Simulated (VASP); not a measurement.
# MgI2 (P-3m1) in VASP: notebook

MgI2 is run at these levels: PBE+D3(BJ); tasks: single point.

Program: VASP 6.6.1. These are calculated values, not measurements. Logs are shortened: lines on timing, memory, paths and dates and some standing lists are left out, and cuts for length are marked.

## (1) The cell of the first run

It takes space group P-3m1 (No. 164, trigonal). Conventional cell: a = 4.154 Å, b = 4.154 Å, c = 6.862 Å, α = 90.00°, β = 90.00°, γ = 120.00°. Mg (site symmetry -3m) has 6 I at 2.92 Å within 3.8 Å. Within 3.8 Å of I (site symmetry 3m) lie 3 Mg at 2.92 Å.

## (2) Single point, PBE+D3(BJ)

INCAR reads:

```
PREC = Accurate
ENCUT = 600
EDIFF = 1E-6
ISMEAR = 0
SIGMA = 0.02
LREAL = F
LASPH = T
NELM = 120
ALGO = Normal
ISIF = 2
LWAVE = F
LCHARG = T
GGA = PE
IVDW = 12
LELF = T
LVHAR = T
NBANDS = 15
GGA_COMPAT = F
```

KPOINTS reads:

```
regular mesh
0
Gamma
  12 12 6
```

POSCAR reads:

```
MgI2
1.0
    4.1537000000      0.0000000000      0.0000000000
   -2.0768500000      3.5972097197      0.0000000000
    0.0000000000      0.0000000000      6.8620000000
Mg I
1 2
Direct
    0.0000000000      0.0000000000      0.0000000000
    0.3333333333      0.6666666667      0.7576300000
    0.6666666667      0.3333333333      0.2423700000
```

Potentials or basis: VASP PAW PBE potentials, release 64 (Mg, I).

Run with:

```sh
$ cat potpaw_PBE.64/Mg/POTCAR potpaw_PBE.64/I/POTCAR > POTCAR
$ mpirun -np 1 vasp_std > vasp.out
```

OUTCAR:

```text
PREC = Accurate
   ENCUT = 600
   EDIFF = 1E-6
   ISMEAR = 0
   LREAL = F
   LASPH = T
   NELM = 120
   ISIF = 2
   GGA = PE
   IVDW = 12
 IVDW          = 12

 ion  position               nearest neighbor table
   1  0.000  0.000  0.000-   2 2.92   3 2.92   3 2.92   2 2.92   3 2.92   2 2.92
   2  0.333  0.667  0.758-   1 2.92   1 2.92   1 2.92
   3  0.667  0.333  0.242-   1 2.92   1 2.92   1 2.92

  LATTYP: Found a hexagonal cell.
 ALAT       =     4.1537000000
 C/A-ratio  =     1.6520210896

  Lattice vectors:

 A1 = (   4.1537000000,   0.0000000000,   0.0000000000)
 A2 = (  -2.0768500000,   3.5972097197,   0.0000000000)
 A3 = (   0.0000000000,   0.0000000000,   6.8620000000)

Analysis of symmetry for initial positions (statically):
=====================================================================
 Subroutine PRICEL returns:
 Original cell was already a primitive cell.

 Routine SETGRP: Setting up the symmetry group for a
 hexagonal supercell.

 Subroutine GETGRP returns: Found 12 space group operations
 (whereof 12 operations were pure point group operations)
 out of a pool of 24 trial point group operations.

The static configuration has the point symmetry D_3d.

Analysis of symmetry for dynamics (positions and initial velocities):
=====================================================================
 Subroutine PRICEL returns:
 Original cell was already a primitive cell.

 Routine SETGRP: Setting up the symmetry group for a
 hexagonal supercell.

 Subroutine GETGRP returns: Found 12 space group operations
 (whereof 12 operations were pure point group operations)
 out of a pool of 24 trial point group operations.

The dynamic configuration has the point symmetry D_3d.

 Subroutine INISYM returns: Found 12 space group operations
 (whereof 12 operations are pure point group operations),
 and found     1 'primitive' translations

----------------------------------------------------------------------------------------

                                     Primitive cell

  volume of cell :     102.5302

  direct lattice vectors                    reciprocal lattice vectors
     4.153700000  0.000000000  0.000000000     0.240749212  0.138996622  0.000000000
    -2.076850000  3.597209720  0.000000000     0.000000000  0.277993244  0.000000000
     0.000000000  0.000000000  6.862000000     0.000000000  0.000000000  0.145730108

  length of vectors
     4.153700000  4.153700000  6.862000000     0.277993244  0.277993244  0.145730108

  position of ions in fractional coordinates (direct lattice)
     0.000000000  0.000000000  0.000000000
     0.333333333  0.666666667  0.757630000
     0.666666667  0.333333333  0.242370000

  ion indices of the primitive-cell ions
   primitive index   ion index
                 1           1
                 2           2
                 3           3

----------------------------------------------------------------------------------------

 KPOINTS: regular mesh

Automatic generation of k-mesh.
 Grid dimensions read from file:
 generate k-points for:   12   12    6

 Generating k-lattice:

  Cartesian coordinates                     Fractional coordinates (reciprocal lattice)
     0.020062434  0.011583052  0.000000000     0.083333333  0.000000000  0.000000000
     0.000000000  0.023166104  0.000000000     0.000000000  0.083333333  0.000000000
     0.000000000  0.000000000  0.024288351     0.000000000  0.000000000  0.166666667

  Length of vectors
     0.023166104  0.023166104  0.024288351

  Shift w.r.t. Gamma in fractional coordinates (k-lattice)
     0.000000000  0.000000000  0.000000000

 Subroutine IBZKPT returns following result:
 ===========================================

 Found    100 irreducible k-points:

 Following reciprocal coordinates:
            Coordinates               Weight
  0.000000  0.000000  0.000000      1.000000
  0.083333  0.000000  0.000000      6.000000
  0.166667 -0.000000  0.000000      6.000000
  0.250000 -0.000000  0.000000      6.000000
  0.333333 -0.000000  0.000000      6.000000
  0.416667  0.000000  0.000000      6.000000
[... 16 lines left out ...]
  0.166667 -0.000000  0.166667      6.000000
  0.000000  0.166667  0.166667      6.000000
 [... further k-points ...]
   k-points           NKPTS =    100   k-points in BZ     NKDIM =    100   number of bands    NBANDS=     15
   number of dos      NEDOS =    301   number of ions     NIONS =      3
   total plane-waves  NPLWV =  72576
   dimension x,y,z NGX =    36 NGY =   36 NGZ =   56
   dimension x,y,z NGXF=    72 NGYF=   72 NGZF=  112
   ions per type =               1   2
   NGX,Y,Z   is equivalent  to a cutoff of  14.41, 14.41, 13.57 a.u.
   NGXF,Y,Z  is equivalent  to a cutoff of  28.82, 28.82, 27.13 a.u.
 SYSTEM =  unknown system
   PREC   = accura    normal or accurate (medium, high low for compatibility)
   ISTART =      0    job   : 0-new  1-cont  2-samecut
   ICHARG =      2    charge: 1-file 2-atom 10-const
   ISPIN  =      1    spin polarized calculation?
   LNONCOLLINEAR =      F non collinear calculations
   LSORBIT =      F    spin-orbit coupling
   LASPH  =      T    aspherical Exc in radial PAW
   ENCUT  =  600.0 eV  44.10 Ry    6.64 a.u.   8.30  8.30 13.71*2*pi/ulx,y,z
   NELM   =    120;   NELMIN=  2; NELMDL= -5     # of ELM steps
   EDIFF  = 0.1E-05   stopping-criterion for ELM
   LREAL  =      F    real-space projection
   EDIFFG = 0.1E-04   stopping-criterion for IOM
   NSW    =      0    number of steps for IOM
   IBRION =     -1    ionic relax: 0-MD 1-quasi-New 2-CG
   NFREE  =      0    steps in history (QN), initial steepest desc. (CG)
   ISIF   =      2    stress and relaxation
   ISYM   =      2    0-nonsym 1-usesym 2-fastsym
   POTIM  = 0.5000    time-step for ionic-motion
   TEBEG  =    0.0;   TEEND  =   0.0 temperature during run
   PSTRESS=    0.0 pullay stress
   NELECT =      16.0000    total number of electrons
   NUPDOWN=      -1.0000    fix difference up-down
   EMIN   =  10.00;   EMAX   =-10.00  energy-range for DOS
   EFERMI =   0.00;   METHOD = LEGACY
   ISMEAR =     0;   SIGMA  =   0.02  broadening in eV -4-tet -1-fermi 0-gaus
   EFERMI_NEDOS =   21; number of points for ismear=-14 and -15
   IALGO  =     38    algorithm
   IMIX   =      4    mixing-type and parameters
     AMIX     =   0.40;   BMIX     =  1.00
     AMIX_MAG =   1.60;   BMIX_MAG =  1.00
  volume/ion in A,a.u.               =      34.18       230.64
  Fermi-wavevector in a.u.,A,eV,Ry     =   0.881382  1.665571 10.569477  0.776835
  Thomas-Fermi vector in A             =   2.001871
   LORBIT       =      0    0 simple, 1 ext, 2 COOP (PROOUT), +10 PAW based schemes
   GGA     = PE    functional components
   LHFCALC =     F    Hartree Fock is set to
   AEXX    =    0.0000 exact exchange contribution
   IVDW    =    12    specifies the selected vdW correction
   LEPSILON=     F    determine dielectric tensor
   LRPA    =     F    only Hartree local field effects (RPA)
 non-spin polarized calculation
 Gauss-broadening in eV      SIGMA  =   0.02
  energy-cutoff  :      600.00
  volume of cell :      102.53
 maximum number of plane-waves:      3448
 NGX is ok and might be reduce to    36

 number of electron      16.0000001 magnetization

 Free energy of the ion-electron system (eV)
  ---------------------------------------------------
  ext. energy  EPLUGINS =         0.00000000
  ---------------------------------------------------
  free energy    TOTEN  =        -7.69663664 eV

  energy without entropy =       -7.69663664  energy(sigma->0) =       -7.69663664

 E-fermi :   2.4616     XC(G=0):  -8.2140

 val. band max:        2.3264780737   @ k =   0.0000   0.0000   0.0000
 cond. band min:       5.8190826216   @ k =   0.5000  -0.0000   0.3333
 fundamental gap:      3.4926045479
 Fermi energy:         2.4615969097

 k-point     1 :       0.0000    0.0000    0.0000
  band No.  band energies     occupation
      1      -9.7692      2.00000
      2      -9.0527      2.00000
      3      -1.2270      2.00000
      4       1.8500      2.00000
      5       1.8500      2.00000
      6       2.2341      2.00000
      7       2.2341      2.00000
      8       2.3265      2.00000
      9       6.0132      0.00000
     10       7.0755      0.00000
     11       8.9963      0.00000
     12       8.9963      0.00000
     13       9.7939      0.00000
     14      10.4540      0.00000
     15      10.4540      0.00000

 k-point     2 :       0.0833    0.0000    0.0000
  band No.  band energies     occupation
      1      -9.7325      2.00000
      2      -9.0335      2.00000
      3      -1.1761      2.00000
      4       1.5501      2.00000
      5       1.7539      2.00000
      6       1.9621      2.00000
      7       2.2294      2.00000
      8       2.3041      2.00000
      9       6.3329      0.00000
     10       7.3702      0.00000
     11       8.6279      0.00000
     12       9.1125      0.00000
     13      10.0231      0.00000
     14      10.1967      0.00000
     15      10.5733      0.00000

 k-point     3 :       0.1667   -0.0000    0.0000
  band No.  band energies     occupation
      1      -9.6277      2.00000
      2      -8.9817      2.00000
      3      -1.0337      2.00000
      4       0.8620      2.00000
      5       1.3820      2.00000
      6       1.5394      2.00000
      7       2.1798      2.00000
      8       2.2253      2.00000
      9       6.8838      0.00000
     10       7.7066      0.00000
     11       8.5093      0.00000
     12       9.3629      0.00000
     13       9.5109      0.00000
     14      10.3112      0.00000
     15      10.8425      0.00000
[... 343 lines left out ...]
 k-point    23 :       0.1667   -0.0000    0.1667
  band No.  band energies     occupation
      1      -9.6004      2.00000
      2      -9.0182      2.00000
      3      -0.9274      2.00000
      4       0.9432      2.00000
      5       1.2591      2.00000
      6       1.5701      2.00000
      7       2.0734      2.00000
      8       2.1395      2.00000
      9       6.8475      0.00000
     10       7.8668      0.00000
     11       8.6671      0.00000
     12       9.4443      0.00000
     13       9.4782      0.00000
     14      10.0702      0.00000
     15      10.6587      0.00000

 k-point    24 :       0.0000    0.1667    0.1667
  band No.  band energies     occupation
      1      -9.6001      2.00000
      2      -9.0188      2.00000
      3      -0.9081      2.00000
      4       0.8168      2.00000
      5       1.3491      2.00000
      6       1.5611      2.00000
      7       2.0942      2.00000
      8       2.1531      2.00000
      9       7.0224      0.00000
     10       7.7211      0.00000
     11       8.5141      0.00000
     12       9.2420      0.00000
     13       9.3868      0.00000
     14      10.3574      0.00000
     15      10.8006      0.00000

 [... further k-points ...]

------------------------ aborting loop because EDIFF is reached ----------------------------------------

 Edisp (eV)   -0.92788

 E8    (eV) :    -0.4152

  FORCE on cell =-STRESS in cart. coord.  units (eV):
  Direction    XX          YY          ZZ          XY          YZ          ZX
  --------------------------------------------------------------------------------------
  -------------------------------------------------------------------------------------
  Total      -0.28343    -0.28343    -0.04270     0.00000    -0.00000     0.00000
  in kB      -4.42896    -4.42896    -0.66728     0.00000    -0.00000     0.00000
  external pressure =       -3.18 kB  Pullay stress =        0.00 kB

 VOLUME and BASIS-vectors are now :
 -----------------------------------------------------------------------------
  energy-cutoff  :      600.00
  volume of cell :      102.53
      direct lattice vectors                 reciprocal lattice vectors
     4.153700000  0.000000000  0.000000000     0.240749212  0.138996622  0.000000000
    -2.076850000  3.597209720  0.000000000     0.000000000  0.277993244  0.000000000
     0.000000000  0.000000000  6.862000000     0.000000000  0.000000000  0.145730108

 POSITION                                       TOTAL-FORCE (eV/Angst)
 -----------------------------------------------------------------------------------
      0.00000      0.00000      0.00000         0.000000      0.000000      0.000000
     -0.00000      2.39814      5.19886         0.000000      0.000000     -0.029185
      2.07685      1.19907      1.66314        -0.000000      0.000000      0.029185
 -----------------------------------------------------------------------------------
    total drift:                               -0.000000      0.000000     -0.000000

  FREE ENERGIE OF THE ION-ELECTRON SYSTEM (eV)
  ---------------------------------------------------
  free  energy   TOTEN  =        -8.6245204055 eV

  energy  without entropy=       -8.6245204055  energy(sigma->0) =       -8.62452041
```

It took 3.1 min on 1 thread of Intel Xeon 8481C, shared host; peak memory 0.39 GiB.

Results:

| Item | Value |
| --- | --- |
| Free energy | -8.6245 eV |
| Pressure | -0.3 GPa |
| Largest force | 0.029 eV/Å |
| Band gap on the k mesh | 3.49 eV (least direct gap 3.69 eV) |
| Dispersion energy per atom | -0.309 eV |

Forces in eV/Å, atoms in the order of the input:
```
Mg   0.000  0.000  0.000
I    0.000  0.000 -0.029
I    0.000  0.000  0.029
```

Stress tensor (GPa, compression positive):
```
-0.44  0.00  0.00
 0.00 -0.44  0.00
 0.00  0.00 -0.07
```

Levels at points of the mesh, in eV from the valence-band top:
```csv
k point,band 6,band 7,band 8,band 9,band 10,band 11
"(0.00, 0.00, 0.00)",-0.09,-0.09,0.00,3.69,4.75,6.67
"(0.50, 0.00, 0.00)",-1.41,-0.92,-0.47,3.61,5.31,5.50
"(0.00, 0.00, 0.50)",-0.38,-0.20,-0.20,4.63,4.84,6.49
"(0.50, 0.00, 0.50)",-1.14,-0.81,-0.71,3.52,5.20,5.67
```

Caveat: spin-orbit coupling is left out, which moves the levels of the heavy elements. A k mesh can miss the band edges.

## (3) Single point, PBE+D3(BJ)

INCAR: that of step 2 with these lines changed.

```diff
@@ -11,7 +11,5 @@
 LWAVE = F
-LCHARG = T
+LCHARG = F
 GGA = PE
 IVDW = 12
-LELF = T
-LVHAR = T
 NBANDS = 15
```

KPOINTS reads:

```
Automatic mesh
0
Gamma
  6 6 4
```

POSCAR is that of step 2.

Potentials or basis: VASP PAW PBE potentials, release 64 (Mg, I).

Run with:

```sh
$ cat potpaw_PBE.64/Mg/POTCAR potpaw_PBE.64/I/POTCAR > POTCAR
$ mpirun -np 1 vasp_std > vasp.out
```

It took 50 s on 1 thread of Intel Xeon 8481C, shared host; peak memory 0.27 GiB.

Results (log left out):

```yaml
Free_energy: -8.6235 eV
Pressure: -0.3 GPa
Largest_force: 0.029 eV/Å
Band_gap_on_the_k_mesh: 3.51 eV (least direct gap 3.69 eV)
Dispersion_energy_per_atom: -0.309 eV
```

Forces in eV/Å, atoms in the order of the input:
```
Mg   0.000  0.000  0.000
I    0.000  0.000 -0.029
I    0.000  0.000  0.029
```

Stress tensor (GPa, compression positive):
```
-0.43  0.00  0.00
 0.00 -0.43  0.00
 0.00  0.00 -0.07
```

Levels at points of the mesh, in eV from the valence-band top:
| k point | band 4 | band 5 | band 6 | band 7 | band 8 | band 9 | band 10 | band 11 | band 12 | band 13 |
| --- | --- | --- | --- | --- | --- | --- | --- | --- | --- | --- |
| (0.00, 0.00, 0.00) | -0.48 | -0.48 | -0.09 | -0.09 | 0.00 | 3.69 | 4.75 | 6.67 | 6.67 | 7.47 |
| (0.50, 0.00, 0.00) | -2.83 | -1.88 | -1.41 | -0.92 | -0.47 | 3.61 | 5.31 | 5.50 | 6.93 | 8.00 |
| (0.00, 0.00, 0.50) | -1.45 | -0.38 | -0.38 | -0.20 | -0.20 | 4.63 | 4.84 | 6.49 | 6.49 | 7.79 |
| (0.50, 0.00, 0.50) | -3.22 | -1.24 | -1.14 | -0.81 | -0.71 | 3.52 | 5.20 | 5.67 | 6.06 | 7.71 |

Caveat: spin-orbit coupling is left out, which moves the levels of the heavy elements. PBE gaps usually lie below the measured ones, often by a third to a half.
